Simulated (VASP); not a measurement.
Sn, 2 atoms in the cell. Symmetry: I4_1/amd, No. 141, tetragonal system. The conventional cell has a = 6.064 Å, b = 6.064 Å, c = 3.310 Å, α = 90.00°, β = 90.00°, γ = 90.00°. Sn (site symmetry -4m2) has 10 Sn at 3.14 to 3.92 Å within 4.1 Å. 

- Program: VASP 6.6.1
- Task: single point
- Functional: PBE
- Potentials or basis: VASP PAW PBE potentials, release 64 (Sn_d)
- Cutoff: 500 eV
- k mesh: 12 × 12 × 12
- Occupations: methfessel-paxton, width 0.1 eV
- Spin: no spin polarisation
- Dipole correction: no
- Further INCAR settings: ALGO = Normal; EDIFF = 1e-06; NBANDS = 21

Potentials or basis: VASP PAW PBE potentials, release 64 (Sn_d).

The run is started by

```sh
$ cat potpaw_PBE.64/Sn_d/POTCAR > POTCAR
$ mpirun -np 1 vasp_std > vasp.out
```

Hardware: 1 thread of Intel(R) Xeon(R) Platinum 8488C (Sapphire Rapids) (shared host).

**Question.** How long does it take, and how much memory?

**Answer.** Wall time 89 s on 1 thread of Intel(R) Xeon(R) Platinum 8488C (Sapphire Rapids) (shared host), peak memory 0.3 GiB. Counts: scf iterations 10, k points 163.
